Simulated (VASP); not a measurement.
Set up this calculation in VASP 6.6.1, as the native input.

```yaml
Task: single point
Functional: PBE
Potentials_or_basis: VASP PAW PBE potentials, release 64 (Co, C)
Cutoff: 600 eV
k_mesh: 4 × 4 × 2
Occupations: fermi-dirac, width 0.05 eV
Spin: no spin polarisation
Hubbard_terms: Co d U = 4.0 eV
Dipole_correction: no
Further_INCAR_settings: ALGO = Normal; EDIFF = 1e-06; NBANDS = 21
```

The structure of CoC lies in POSCAR:

```
CoC
1.0
    2.5690000000      0.0000000000      0.0000000000
    0.0000000000      2.5690000000      0.0000000000
    0.0000000000      0.0000000000      5.1380000000
Co C
2 2
Direct
    0.0000000000      0.0000000000      0.0000000000
    0.0000000000      0.0000000000      0.5000000000
    0.5000000000      0.5000000000      0.2500000000
    0.5000000000      0.5000000000      0.7500000000
```

The input as run:

INCAR

```
ALGO     = Normal         # electronic algorithm
EDIFF    = 1E-6           # SCF threshold, eV
ENCUT    = 600            # plane-wave cutoff, eV
GGA      = PE             # functional
GGA_COMPAT= F            
ISIF     = 2              # what is computed and relaxed
ISMEAR   = -1             # smearing method
LASPH    = T              # aspherical terms in the spheres
LCHARG   = T              # write CHGCAR
LDAU     = T              # DFT+U
LDAUJ    = 0 0          
LDAUL    = 2 -1           # shell
LDAUPRINT= 1            
LDAUTYPE = 2            
LDAUU    = 4 0            # U, eV
LELF     = T              # ELF
LMAXMIX  = 4              # l up to which the mixer works
LREAL    = F              # projectors in reciprocal space
LVHAR    = T            
LWAVE    = F              # write WAVECAR
NBANDS   = 21             # bands
NELM     = 200            # most SCF steps
PREC     = Accurate       # precision mode
SIGMA    = 0.05           # smearing width, eV
```

KPOINTS

```
k-points
0
Gamma
  4 4 2
```

Potentials or basis: VASP PAW PBE potentials, release 64 (Co, C).

The run is started by

```console
$ cat potpaw_PBE.64/Co/POTCAR potpaw_PBE.64/C/POTCAR > POTCAR
$ mpirun -np 1 vasp_std > vasp.out
```

It gave:

| Property | Result |
| --- | --- |
| Pressure | -29.9 GPa |
| Band gap on the k mesh | zero (bands 13 and 14 overlap by 1.05 eV) |

Caveat: the k points lie up to 0.61 Å⁻¹ apart, too coarse for converged energies and pressures of a metal; the run has no spin polarisation; U without spin polarisation on a metal has little footing; the U is typed as a test and isn't derived for this compound.

Run time: 26 s on 1 thread of Intel Xeon 8481C, with other jobs on the host, peak memory 0.16 GiB.
